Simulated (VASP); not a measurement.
Write the native input for VASP 6.6.1 that does the following.

```yaml
Task: single point
Functional: PBE
Dispersion: D3(BJ)
Potentials_or_basis: VASP PAW PBE potentials, release 64 (N)
Cutoff: 520 eV
k_mesh: 4 × 4 × 1
Occupations: gaussian, width 0.1 eV
Spin: no spin polarisation
Dipole_correction: yes
Further_INCAR_settings: ALGO = Normal; EDIFF = 1e-07; NBANDS = 12
```

The structure of N2 lies in POSCAR:

```
N
1.0
    5.3951895500      0.0000000000      0.0000000000
   -2.6975947750      4.6723712085      0.0000000000
    0.0000000000      0.0000000000     25.4987269957
N
2
Direct
    0.1666666667      0.3333333333      0.6440882226
    0.1666666667      0.3333333333      0.6880580722
```

One way to write it, as run:

INCAR

```
PREC = Accurate
ENCUT = 520
EDIFF = 1E-7
ISMEAR = 0
SIGMA = 0.1
LREAL = False
LASPH = True
NELM = 80
ALGO = Normal
ISIF = 2
LWAVE = False
LCHARG = False
LDIPOL = True
IDIPOL = 3
DIPOL = 0.5 0.5 0.666
GGA = PE
IVDW = 12
NBANDS = 12
```

KPOINTS

```
Automatic mesh
0
Gamma
  4 4 1
```

Potentials or basis: VASP PAW PBE potentials, release 64 (N).

Launch:

```console
$ cat potpaw_PBE.64/N/POTCAR > POTCAR
$ mpirun -np 1 vasp_std > vasp.out
```

It gave:

| Quantity | Value |
| --- | --- |
| Largest force | 1.160 eV/Å |
| Gap between the frontier levels | 7.88 eV |
| Dispersion energy per atom | -0.009 eV |

Caveat: the standard files for N, O and F lose accuracy on very short bonds.

It took 48 s on 1 thread of Intel(R) Xeon(R) 6975P-C (Granite Rapids), on a shared host, peak memory 0.6 GiB.
